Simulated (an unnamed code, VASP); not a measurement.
# Two plane-wave programs on V3Si

File INCAR:

```
SYSTEM = V3Si
ALGO = Normal
EDIFF = 1E-7
EDIFFG = -0.003
ENCUT = 500
GGA = PE
GGA_COMPAT = .False.
IBRION = 2
ISIF = 3
ISMEAR = 0
KPAR = 4
LASPH = .True.
LCHARG = .False.
LREAL = .False.
LWAVE = .False.
NELM = 120
NELMIN = 4
NSW = 80
PREC = Accurate
SIGMA = 0.1
```

The input KPOINTS:

```
k-points
0
Gamma
  16 16 16
  0 0 0
```

File POSCAR:

```
V3Si
1.0
    4.7250000000      0.0000000000      0.0000000000
    0.0000000000      4.7250000000      0.0000000000
    0.0000000000      0.0000000000      4.7250000000
Si V
2 6
Direct
    0.0000000000      0.0000000000      0.0000000000
    0.5000000000      0.5000000000      0.5000000000
    0.2500000000      0.0000000000      0.5000000000
    0.7500000000      0.0000000000      0.5000000000
    0.5000000000      0.2500000000      0.0000000000
    0.5000000000      0.7500000000      0.0000000000
    0.0000000000      0.5000000000      0.2500000000
    0.0000000000      0.5000000000      0.7500000000
```

Input for the unnamed code:

```yaml
crystal:
  lattice:
    - [4.725, 0.0, 0.0]
    - [0.0, 4.725, 0.0]
    - [0.0, 0.0, 4.725]
  atoms:
    - { symbol: Si, position: [0.0, 0.0, 0.0] }
    - { symbol: Si, position: [0.5, 0.5, 0.5] }
    - { symbol: V, position: [0.25, 0.0, 0.5] }
    - { symbol: V, position: [0.75, 0.0, 0.5] }
    - { symbol: V, position: [0.5, 0.25, 0.0] }
    - { symbol: V, position: [0.5, 0.75, 0.0] }
    - { symbol: V, position: [0.0, 0.5, 0.25] }
    - { symbol: V, position: [0.0, 0.5, 0.75] }
scf:
  occupations: { method: gaussian, width: 0.1 }
output:
  forces: true
  stress: true
  eigenvalues: true
  write_density: true
  write_potential: true
  elf: true
  volumetric_format: npy
kpoints:
  mp_grid: { grid: [16, 16, 16] }
hamiltonian:
  xc: pbe
relax:
  f_tol: 0.003
  max_steps: 60
  cell: { stress_tol: 0.02 }
```

Alike in both runs: task relaxation of cell and atoms; functional PBE; k mesh 16 × 16 × 16; occupations gaussian, width 0.1 eV; no spin polarisation.

```csv
,VASP,unnamed code
version,VASP 6.6.1,unnamed code
potentials or method,"VASP PAW PBE potentials, release 64 (Si, V_sv)","scalar-relativistic, plane waves, PAW"
plane-wave cutoff (eV),500,420
valence electrons in the cell,86,86
```

VASP gave:

* gap on the k mesh at the Fermi level, each at its own relaxed structure (eV): none
* relaxed volume (Å³/atom): 13.00
* relaxed length of the cell vector where the two differ most in proportion (Å): 4.703

Question: What did the unnamed code give for the same quantities?

Answer: gap on the k mesh at the Fermi level, each at its own relaxed structure (eV): none; relaxed volume (Å³/atom): 12.99; relaxed length of the cell vector where the two differ most in proportion (Å): 4.701.

A gap of «none» marks a metal or a gap that the smearing closes.

Time and hardware:

|  | unnamed code | VASP |
| --- | --- | --- |
| wall time | 26 s | not given |
| run on | 8 threads | 4 cores (one MPI rank each) |
| processor | Intel Xeon Platinum 8488C (Sapphire Rapids) | Intel Xeon 6975P-C (Granite Rapids) |
| launch command | `dft run input.yaml --threads 8 --pin off --max-ram 24576MiB --backend cpu --events-out ev --progress --plain --runs-dir out` | `mpirun -np 4 vasp_std > vasp.out` |

Each time is that of a single run on a shared host, so it is rough. The unnamed code's time covers its whole relaxation, of 4 steps. The unnamed code was a development build.
